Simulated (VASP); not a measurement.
Wanted: the native input for a VASP 6.6.1 run.

* Task: single point
* Functional: PBE
* Potentials or basis: VASP PAW PBE potentials, release 64 (K_sv, Ta_pv, O)
* Cutoff: 600 eV
* k mesh: 4 × 4 × 4
* Occupations: gaussian, width 0.1 eV
* Spin: no spin polarisation
* Dipole correction: no
* Further INCAR settings: ALGO = Normal; EDIFF = 1e-06; NBANDS = 27

The structure of KTaO3 lies in POSCAR:

```
KTaO3
1.0
    3.9948810000      0.0000000000      0.0000000000
    0.0000000000      3.9948810000      0.0000000000
    0.0000000000      0.0000000000      3.9948810000
K Ta O
1 1 3
Direct
    0.5000000000      0.5000000000      0.5000000000
    0.0000000000      0.0000000000      0.0000000000
    0.0000000000      0.5000000000      0.0000000000
    0.0000000000      0.0000000000      0.5000000000
    0.5000000000      0.0000000000      0.0000000000
```

One way to write it, as run:

INCAR

```
PREC     = Accurate       # precision mode
ENCUT    = 600            # plane-wave cutoff, eV
EDIFF    = 1E-6           # SCF threshold, eV
ISMEAR   = 0              # smearing method
SIGMA    = 0.1            # smearing width, eV
LREAL    = False          # projectors in reciprocal space
LASPH    = True           # aspherical terms in the spheres
NELM     = 120            # most SCF steps
ALGO     = Normal         # electronic algorithm
ISIF     = 2              # what is computed and relaxed
LWAVE    = False          # write WAVECAR
LCHARG   = True           # write CHGCAR
GGA      = PE             # functional
LELF     = True           # ELF
LVHAR    = True         
NBANDS   = 27             # bands
GGA_COMPAT= False
```

KPOINTS

```
regular mesh
0
Gamma
  4 4 4
```

Potentials or basis: VASP PAW PBE potentials, release 64 (K_sv, Ta_pv, O).

Launch:

```console
$ cat potpaw_PBE.64/K_sv/POTCAR potpaw_PBE.64/Ta_pv/POTCAR potpaw_PBE.64/O/POTCAR > POTCAR
$ mpirun -np 1 vasp_std > vasp.out
```

Results of the run:

```json
{
  "Pressure": "4.9 GPa",
  "Band gap on the k mesh": "2.15 eV (least direct gap 2.77 eV)"
}
```

Caveat: the cell stands under pressure; spin-orbit coupling is left out, which moves the levels of the heavy elements.

It took 15 s on 1 thread of Intel Xeon 8481C, on a shared host, peak memory 0.18 GiB.
